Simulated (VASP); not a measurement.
# Al3Pt in VASP: notebook, part 2 of 2

VASP 6.6.1. Earlier steps stand in the parts before.

## 3. Single point, PBE

This run uses another cell than the first one.

Contents of INCAR:

```
SYSTEM = Al3Pt
ALGO = Normal
EDIFF = 1E-6
ENCUT = 400
GGA = PE
GGA_COMPAT = .False.
ISIF = 2
ISMEAR = 0
LASPH = .True.
LCHARG = .False.
LREAL = .False.
LWAVE = .False.
NBANDS = 29
NELM = 120
NELMDL = -8
PREC = Accurate
SIGMA = 0.1
```

Contents of KPOINTS:

```
k-points
0
Gamma
  9 9 1
  0 0 0
```

Contents of POSCAR:

```
Al3Pt
1.0
    4.2047455724      0.0000000000      0.0000000000
   -2.1023727862      3.6414164821      0.0000000000
    0.0000000000      0.0000000000     16.5829009588
Al Pt
6 2
Direct
    0.6666666667      0.3333333333      0.2412123192
    0.0000000000      0.0000000000      0.3447273915
    0.3333333333      0.6666666667      0.4482424638
    0.6666666667      0.3333333333      0.5517575362
    0.0000000000      0.0000000000      0.6552726085
    0.3333333333      0.6666666667      0.7587876808
    0.6666666667      0.3333333333      0.3964849277
    0.3333333333      0.6666666667      0.6035150723
```

Potentials or basis: VASP PAW PBE potentials, release 64 (Al, Pt).

On the command line:

```bash
> cat potpaw_PBE.64/Al/POTCAR potpaw_PBE.64/Pt/POTCAR > POTCAR
> mpirun -np 1 vasp_std > vasp.out
```

OUTCAR:

```text
SYSTEM = Al3Pt
   EDIFF = 1E-6
   ENCUT = 400
   GGA = PE
   ISIF = 2
   ISMEAR = 0
   LASPH = .True.
   LREAL = .False.
   NELM = 120
   NELMDL = -8
   PREC = Accurate

 ion  position               nearest neighbor table
   1  0.667  0.333  0.241-   7 2.57   2 2.97   2 2.97   2 2.97
   2  0.000  0.000  0.345-   7 2.57   7 2.57   7 2.57   1 2.97   3 2.97   1 2.97   3 2.97   1 2.97
                             3 2.97
   3  0.333  0.667  0.448-   7 2.57   7 2.57   7 2.57   8 2.57   2 2.97   2 2.97   2 2.97   4 2.97
                             4 2.97   4 2.97
   4  0.667  0.333  0.552-   8 2.57   8 2.57   8 2.57   7 2.57   5 2.97   5 2.97   5 2.97   3 2.97
                             3 2.97   3 2.97
   5  0.000  0.000  0.655-   8 2.57   8 2.57   8 2.57   4 2.97   6 2.97   4 2.97   6 2.97   6 2.97
                             4 2.97
   6  0.333  0.667  0.759-   8 2.57   5 2.97   5 2.97   5 2.97
   7  0.667  0.333  0.396-   3 2.57   3 2.57   2 2.57   3 2.57   2 2.57   2 2.57   1 2.57   4 2.57

   8  0.333  0.667  0.604-   4 2.57   4 2.57   5 2.57   4 2.57   5 2.57   5 2.57   3 2.57   6 2.57

  LATTYP: Found a hexagonal cell.
 ALAT       =     4.2047455724
 C/A-ratio  =     3.9438535991

  Lattice vectors:

 A1 = (   4.2047455724,   0.0000000000,   0.0000000000)
 A2 = (  -2.1023727862,   3.6414164821,   0.0000000000)
 A3 = (   0.0000000000,   0.0000000000,  16.5829009588)

Analysis of symmetry for initial positions (statically):
=====================================================================
 Subroutine PRICEL returns:
 Original cell was already a primitive cell.

 Routine SETGRP: Setting up the symmetry group for a
 hexagonal supercell.

 Subroutine GETGRP returns: Found 12 space group operations
 (whereof 12 operations were pure point group operations)
 out of a pool of 24 trial point group operations.

The static configuration has the point symmetry D_3d.

[... 134 lines left out ...]
  Thomas-Fermi vector in A             =   1.987971
   LORBIT       =      0    0 simple, 1 ext, 2 COOP (PROOUT), +10 PAW based schemes
   GGA     = PE    functional components
   LHFCALC =     F    Hartree Fock is set to
   AEXX    =    0.0000 exact exchange contribution
   IVDW    =     0    specifies the selected vdW correction
   LEPSILON=     F    determine dielectric tensor
   LRPA    =     F    only Hartree local field effects (RPA)
 non-spin polarized calculation
 Gauss-broadening in eV      SIGMA  =   0.10
  energy-cutoff  :      400.00
  volume of cell :      253.90
 maximum number of plane-waves:      4629
 NGX is ok and might be reduce to    28
   NGX = 13   NGY = 13   NGZ = 55

 number of electron      38.0000006 magnetization

 Free energy of the ion-electron system (eV)
  ---------------------------------------------------
  ext. energy  EPLUGINS =         0.00000000
  ---------------------------------------------------
  free energy    TOTEN  =       -36.58303909 eV

  energy without entropy =      -36.55097098  energy(sigma->0) =      -36.56700503

 E-fermi :   2.4109     XC(G=0):  -7.1066

 val. band max:        2.3742761195   @ k =   0.4444   0.1111   0.0000
 cond. band min:       2.4133239222   @ k =   0.2222   0.1111   0.0000
 fundamental gap:      0.0390478027
 Fermi energy:         2.4108646352

 k-point     1 :       0.0000    0.0000    0.0000
  band No.  band energies     occupation
      1      -7.4287      2.00000
      2      -6.4002      2.00000
      3      -3.9584      2.00000
      4      -3.5850      2.00000
      5      -2.9572      2.00000
      6      -2.5384      2.00000
[... 373 lines left out ...]
     28       7.1124      0.00000
     29       7.9365      0.00000

------------------------ aborting loop because EDIFF is reached ----------------------------------------

  FORCE on cell =-STRESS in cart. coord.  units (eV):
  Direction    XX          YY          ZZ          XY          YZ          ZX
  --------------------------------------------------------------------------------------
  -------------------------------------------------------------------------------------
  Total       -2.3133728     -2.3133728     -2.5194725      0.0000000      0.0000000     -0.0000000
  in kB      -14.5977398    -14.5977398    -15.8982611      0.0000000      0.0000000     -0.0000000
  external PRESSURE =     -15.0312469 kB  Pullay stress =       0.0000000 kB

 VOLUME and BASIS-vectors are now :
 -----------------------------------------------------------------------------
  energy-cutoff  :      400.00
  volume of cell :      253.90
      direct lattice vectors                 reciprocal lattice vectors
     4.204745572  0.000000000  0.000000000     0.237826518  0.137309204  0.000000000
    -2.102372786  3.641416482  0.000000000     0.000000000  0.274618409  0.000000000
     0.000000000  0.000000000 16.582900959     0.000000000  0.000000000  0.060303080

 POSITION                                       TOTAL-FORCE (eV/Angst)
 -----------------------------------------------------------------------------------
      2.10237      1.21381      4.00000         0.000000     -0.000000      0.342872
      0.00000      0.00000      5.71658        -0.000000      0.000000     -0.074052
     -0.00000      2.42761      7.43316         0.000000     -0.000000     -0.156770
      2.10237      1.21381      9.14974        -0.000000     -0.000000      0.156770
      0.00000      0.00000     10.86632        -0.000000     -0.000000      0.074052
     -0.00000      2.42761     12.58290        -0.000000     -0.000000     -0.342872
      2.10237      1.21381      6.57487        -0.000000      0.000000      0.031651
     -0.00000      2.42761     10.00803         0.000000     -0.000000     -0.031651
 -----------------------------------------------------------------------------------
    total drift:                                0.000000     -0.000000     -0.000000

  FREE ENERGIE OF THE ION-ELECTRON SYSTEM (eV)
  ---------------------------------------------------
  free  energy   TOTEN  =       -36.5830390929 eV

  energy  without entropy=      -36.5509709753  energy(sigma->0) =      -36.56700503
```

OSZICAR:

```text
N       E                     dE             d eps       ncg     rms          rms(c)
DAV:   1     0.129489216859E+03    0.12949E+03   -0.12130E+04   696   0.848E+02
DAV:   2    -0.278956266040E+02   -0.15738E+03   -0.14594E+03   901   0.156E+02
DAV:   3    -0.384225147615E+02   -0.10527E+02   -0.10314E+02   880   0.406E+01
[... 12 lines left out ...]
DAV:  16    -0.365829707711E+02   -0.28762E-03   -0.41325E-04   760   0.850E-02    0.238E-02
DAV:  17    -0.365830298355E+02   -0.59064E-04   -0.85597E-05   838   0.554E-02    0.731E-03
DAV:  18    -0.365830375719E+02   -0.77364E-05   -0.35166E-05   752   0.268E-02    0.391E-03
DAV:  19    -0.365830387526E+02   -0.11807E-05   -0.21218E-06   678   0.723E-03    0.176E-03
DAV:  20    -0.365830390929E+02   -0.34031E-06   -0.58422E-07   574   0.365E-03
   1 F= -.36583039E+02 E0= -.36567005E+02  d E =-.320681E-01
```

stdout:

```text
POSCAR found type information on POSCAR AlPt
 POSCAR found :  2 types and       8 ions
 scaLAPACK will be used
 LDA part: xc-table for (Slater+PW92), standard interpolation
 POSCAR, INCAR and KPOINTS ok, starting setup
 FFT: planning ... GRIDC
 FFT: planning ... GRID_SOFT
 FFT: planning ... GRID
 WAVECAR not read
 entering main loop
```

Wall time 55 s (1 thread of Intel Xeon 8481C, shared host); peak memory 0.28 GiB.

Results:

```yaml
Free_energy: -36.5830 eV
Largest_force: 0.343 eV/Å
Band_gap_on_the_k_mesh: zero (bands 19 and 20 overlap by 2.67 eV)
```

Forces on the atoms (eV/Å):
```
Al   0.000  0.000  0.343
Al   0.000  0.000 -0.074
Al   0.000  0.000 -0.157
Al   0.000  0.000  0.157
Al   0.000  0.000  0.074
Al   0.000  0.000 -0.343
Pt   0.000  0.000  0.032
Pt   0.000  0.000 -0.032
```

Levels at points of the mesh, in eV from the Fermi level:
| k point | band 15 | band 16 | band 17 | band 18 | band 19 | band 20 | band 21 | band 22 | band 23 | band 24 |
| --- | --- | --- | --- | --- | --- | --- | --- | --- | --- | --- |
| (0.00, 0.00, 0.00) | -1.87 | -0.17 | 1.20 | 1.20 | 2.24 | 2.24 | 2.46 | 3.15 | 3.53 | 4.20 |

Caveat: there is no dipole correction, which matters where the two faces differ; spin-orbit coupling is left out, which moves the levels of the heavy elements.

## 4. Single point, PBE

Contents of INCAR:

```
SYSTEM = Al3Pt
PREC = Accurate
ENCUT = 400
EDIFF = 1E-6
ISMEAR = 0
SIGMA = 0.1
LREAL = .FALSE.
LASPH = .TRUE.
NELM = 120
ALGO = Normal
ISIF = 2
LWAVE = .FALSE.
LCHARG = .FALSE.
LDIPOL = .TRUE.
IDIPOL = 3
DIPOL = 0.5 0.5 0.500
GGA = PE
NBANDS = 29
GGA_COMPAT = .FALSE.
NELMDL = -8
```

Contents of KPOINTS:

```
Automatic mesh
0
G
  9 9 1
  0 0 0
```

Contents of POSCAR:

```
Al3Pt
1.0
    4.2047455724      0.0000000000      0.0000000000
   -2.1023727862      3.6414164821      0.0000000000
    0.0000000000      0.0000000000     23.5829009588
Al Pt
6 2
Direct
    0.6666666667      0.3333333333      0.3180270321
    0.0000000000      0.0000000000      0.3908162193
    0.3333333333      0.6666666667      0.4636054064
    0.6666666667      0.3333333333      0.5363945936
    0.0000000000      0.0000000000      0.6091837807
    0.3333333333      0.6666666667      0.6819729679
    0.6666666667      0.3333333333      0.4272108128
    0.3333333333      0.6666666667      0.5727891872
```

Potentials or basis: VASP PAW PBE potentials, release 64 (Al, Pt).

On the command line:

```bash
> cat potpaw_PBE.64/Al/POTCAR potpaw_PBE.64/Pt/POTCAR > POTCAR
> mpirun -np 1 vasp_std > vasp.out
```

OUTCAR:

```text
SYSTEM = Al3Pt
   PREC = Accurate
   ENCUT = 400
   EDIFF = 1E-6
   ISMEAR = 0
   LREAL = .FALSE.
   LASPH = .TRUE.
   NELM = 120
   ISIF = 2
   GGA = PE
   NELMDL = -8

 ion  position               nearest neighbor table
   1  0.667  0.333  0.318-   7 2.57   2 2.97   2 2.97   2 2.97
   2  0.000  0.000  0.391-   7 2.57   7 2.57   7 2.57   3 2.97   3 2.97   3 2.97   1 2.97   1 2.97
                             1 2.97
   3  0.333  0.667  0.464-   7 2.57   7 2.57   7 2.57   8 2.57   2 2.97   2 2.97   2 2.97   4 2.97
                             4 2.97   4 2.97
   4  0.667  0.333  0.536-   8 2.57   8 2.57   8 2.57   7 2.57   5 2.97   5 2.97   5 2.97   3 2.97
                             3 2.97   3 2.97
   5  0.000  0.000  0.609-   8 2.57   8 2.57   8 2.57   4 2.97   4 2.97   4 2.97   6 2.97   6 2.97
                             6 2.97
   6  0.333  0.667  0.682-   8 2.57   5 2.97   5 2.97   5 2.97
   7  0.667  0.333  0.427-   1 2.57   2 2.57   2 2.57   2 2.57   3 2.57   3 2.57   3 2.57   4 2.57

   8  0.333  0.667  0.573-   6 2.57   5 2.57   5 2.57   5 2.57   4 2.57   4 2.57   4 2.57   3 2.57

  LATTYP: Found a hexagonal cell.
 ALAT       =     4.2047455724
 C/A-ratio  =     5.6086392274

  Lattice vectors:

 A1 = (   4.2047455724,   0.0000000000,   0.0000000000)
 A2 = (  -2.1023727862,   3.6414164821,   0.0000000000)
 A3 = (   0.0000000000,   0.0000000000,  23.5829009588)

Analysis of symmetry for initial positions (statically):
=====================================================================
 Subroutine PRICEL returns:
 Original cell was already a primitive cell.

 Routine SETGRP: Setting up the symmetry group for a
 hexagonal supercell.

 Subroutine GETGRP returns: Found 12 space group operations
 (whereof 12 operations were pure point group operations)
 out of a pool of 24 trial point group operations.

The static configuration has the point symmetry D_3d.

Analysis of symmetry for dynamics (positions and initial velocities):
=====================================================================
 Subroutine PRICEL returns:
 Original cell was already a primitive cell.

 Routine SETGRP: Setting up the symmetry group for a
 hexagonal supercell.

 Subroutine GETGRP returns: Found 12 space group operations
 (whereof 12 operations were pure point group operations)
 out of a pool of 24 trial point group operations.

The dynamic configuration has the point symmetry D_3d.

 Subroutine INISYM returns: Found 12 space group operations
 (whereof 12 operations are pure point group operations),
 and found     1 'primitive' translations

----------------------------------------------------------------------------------------

                                     Primitive cell

  volume of cell :     361.0832

  direct lattice vectors                    reciprocal lattice vectors
     4.204745572  0.000000000  0.000000000     0.237826518  0.137309204  0.000000000
    -2.102372786  3.641416482  0.000000000     0.000000000  0.274618409  0.000000000
     0.000000000  0.000000000 23.582900959     0.000000000  0.000000000  0.042403604

  length of vectors
     4.204745572  4.204745572 23.582900959     0.274618409  0.274618409  0.042403604

  position of ions in fractional coordinates (direct lattice)
     0.666666667  0.333333333  0.318027032
     0.000000000  0.000000000  0.390816219
     0.333333333  0.666666667  0.463605406
     0.666666667  0.333333333  0.536394594
     0.000000000  0.000000000  0.609183781
     0.333333333  0.666666667  0.681972968
     0.666666667  0.333333333  0.427210813
[... 60 lines left out ...]
   NGXF,Y,Z  is equivalent  to a cutoff of  22.14, 22.14, 22.56 a.u.
 SYSTEM =  Al3Pt
   PREC   = accura    normal or accurate (medium, high low for compatibility)
   ISTART =      0    job   : 0-new  1-cont  2-samecut
   ICHARG =      2    charge: 1-file 2-atom 10-const
   ISPIN  =      1    spin polarized calculation?
   LNONCOLLINEAR =      F non collinear calculations
   LSORBIT =      F    spin-orbit coupling
   LASPH  =      T    aspherical Exc in radial PAW
   ENCUT  =  400.0 eV  29.40 Ry    5.42 a.u.   6.86  6.86 38.46*2*pi/ulx,y,z
   NELM   =    120;   NELMIN=  2; NELMDL= -8     # of ELM steps
   EDIFF  = 0.1E-05   stopping-criterion for ELM
   LREAL  =      F    real-space projection
   EDIFFG = 0.1E-04   stopping-criterion for IOM
   NSW    =      0    number of steps for IOM
   IBRION =     -1    ionic relax: 0-MD 1-quasi-New 2-CG
   NFREE  =      0    steps in history (QN), initial steepest desc. (CG)
   ISIF   =      2    stress and relaxation
   ISYM   =      2    0-nonsym 1-usesym 2-fastsym
   POTIM  = 0.5000    time-step for ionic-motion
   TEBEG  =    0.0;   TEEND  =   0.0 temperature during run
   PSTRESS=    0.0 pullay stress
   NELECT =      38.0000    total number of electrons
   NUPDOWN=      -1.0000    fix difference up-down
   EMIN   =  10.00;   EMAX   =-10.00  energy-range for DOS
   EFERMI =   0.00;   METHOD = LEGACY
   ISMEAR =     0;   SIGMA  =   0.10  broadening in eV -4-tet -1-fermi 0-gaus
   EFERMI_NEDOS =   21; number of points for ismear=-14 and -15
   IALGO  =     38    algorithm
   IMIX   =      4    mixing-type and parameters
     AMIX     =   0.40;   BMIX     =  1.00
     AMIX_MAG =   1.60;   BMIX_MAG =  1.00
  volume/ion in A,a.u.               =      45.14       304.59
  Fermi-wavevector in a.u.,A,eV,Ry     =   0.772918  1.460604  8.128157  0.597403
  Thomas-Fermi vector in A             =   1.874652
   LORBIT       =      0    0 simple, 1 ext, 2 COOP (PROOUT), +10 PAW based schemes
   GGA     = PE    functional components
   LHFCALC =     F    Hartree Fock is set to
   AEXX    =    0.0000 exact exchange contribution
   IVDW    =     0    specifies the selected vdW correction
   LEPSILON=     F    determine dielectric tensor
   LRPA    =     F    only Hartree local field effects (RPA)
 non-spin polarized calculation
 Gauss-broadening in eV      SIGMA  =   0.10
  energy-cutoff  :      400.00
  volume of cell :      361.08
 maximum number of plane-waves:      6615
 NGX is ok and might be reduce to    28
   NGX = 13   NGY = 13   NGZ = 77

 number of electron      38.0000000 magnetization

 dipolmoment           0.000000      0.000000     -0.000000 electrons x Angstroem

 Free energy of the ion-electron system (eV)
  ---------------------------------------------------
  ext. energy  EPLUGINS =         0.00000000
  ---------------------------------------------------
  free energy    TOTEN  =       -36.58022011 eV

  energy without entropy =      -36.54819590  energy(sigma->0) =      -36.56420801

 E-fermi :   0.3922     XC(G=0):  -5.0884

 val. band max:        0.3569454960   @ k =   0.4444   0.1111   0.0000
 cond. band min:       0.3944010418   @ k =   0.2222   0.1111   0.0000
 fundamental gap:      0.0374555458
 Fermi energy:         0.3922066666

 k-point     1 :       0.0000    0.0000    0.0000
  band No.  band energies     occupation
      1      -9.4477      2.00000
      2      -8.4191      2.00000
      3      -5.9771      2.00000
      4      -5.6039      2.00000
      5      -4.9759      2.00000
      6      -4.5574      2.00000
[... 373 lines left out ...]
     28       5.0637      0.00000
     29       5.9738      0.00000

------------------------ aborting loop because EDIFF is reached ----------------------------------------

 vacuum level on the upper side and lower side of the slab       (xc-potential included)        -0.147        -0.147

  FORCE on cell =-STRESS in cart. coord.  units (eV):
  Direction    XX          YY          ZZ          XY          YZ          ZX
  --------------------------------------------------------------------------------------
  -------------------------------------------------------------------------------------
  Total       -2.3272616     -2.3272616     -2.4550797     -0.0000000      0.0000000      0.0000000
  in kB      -10.3263890    -10.3263890    -10.8935359     -0.0000000      0.0000000      0.0000000
  external PRESSURE =     -10.5154380 kB  Pullay stress =       0.0000000 kB

 VOLUME and BASIS-vectors are now :
 -----------------------------------------------------------------------------
  energy-cutoff  :      400.00
  volume of cell :      361.08
      direct lattice vectors                 reciprocal lattice vectors
     4.204745572  0.000000000  0.000000000     0.237826518  0.137309204  0.000000000
    -2.102372786  3.641416482  0.000000000     0.000000000  0.274618409  0.000000000
     0.000000000  0.000000000 23.582900959     0.000000000  0.000000000  0.042403604

 POSITION                                       TOTAL-FORCE (eV/Angst)
 -----------------------------------------------------------------------------------
      2.10237      1.21381      7.50000         0.000000     -0.000000      0.345246
      0.00000      0.00000      9.21658        -0.000000      0.000000     -0.074810
     -0.00000      2.42761     10.93316        -0.000000      0.000000     -0.157430
      2.10237      1.21381     12.64974         0.000000      0.000000      0.157430
      0.00000      0.00000     14.36632         0.000000     -0.000000      0.074810
     -0.00000      2.42761     16.08290        -0.000000      0.000000     -0.345246
      2.10237      1.21381     10.07487         0.000000      0.000000      0.032541
     -0.00000      2.42761     13.50803         0.000000     -0.000000     -0.032541
 -----------------------------------------------------------------------------------
    total drift:                                0.000000     -0.000000      0.000000

  FREE ENERGIE OF THE ION-ELECTRON SYSTEM (eV)
  ---------------------------------------------------
  free  energy   TOTEN  =       -36.5802201087 eV

  energy  without entropy=      -36.5481959016  energy(sigma->0) =      -36.56420801

 vacuum level on the upper side and lower side of the slab         4.688         4.688
```

It used 140 s of CPU time on 1 thread of Intel(R) Xeon(R) Processor (Emerald Rapids) (shared host).

Results:

* Free energy: -36.5802 eV
* Largest force: 0.345 eV/Å
* Band gap on the k mesh: zero (bands 19 and 20 overlap by 2.68 eV)

Forces on the atoms (eV/Å):
```
Al   0.000  0.000  0.345
Al   0.000  0.000 -0.075
Al   0.000  0.000 -0.157
Al   0.000  0.000  0.157
Al   0.000  0.000  0.075
Al   0.000  0.000 -0.345
Pt   0.000  0.000  0.033
Pt   0.000  0.000 -0.033
```

Caveat: spin-orbit coupling is left out, which moves the levels of the heavy elements.

## 5. The runs side by side

| cell | dipole correction | electric field (eV/Å) | gap on the mesh (eV) | largest force (eV/Å) |
| --- | --- | --- | --- | --- |
| a = 4.205, b = 4.205, c = 23.583 Å, angles 90.0, 90.0, 120.0°, 8 atoms | yes | -1.5 eV/Å | none | 0.30 |
| a = 4.205, b = 4.205, c = 16.583 Å, angles 90.0, 90.0, 120.0°, 8 atoms | no | - | none | 0.34 |
| a = 4.205, b = 4.205, c = 23.583 Å, angles 90.0, 90.0, 120.0°, 8 atoms | yes | - | none | 0.35 |

Alike in all rows: task single point; level PBE; potentials or basis VASP PAW PBE potentials, release 64 (Al, Pt); no spin polarisation; k mesh 9 × 9 × 1; cutoff (eV) 400; smearing gaussian 0.1 eV.

Caveats: spin-orbit coupling is left out, which moves the levels of the heavy elements; there is no dipole correction, which matters where the two faces differ (at least some runs).

Absolute energies hang on the potentials; compare differences alone.

The gap in the log of VASP goes by the Fermi energy; the results here count the filled bands.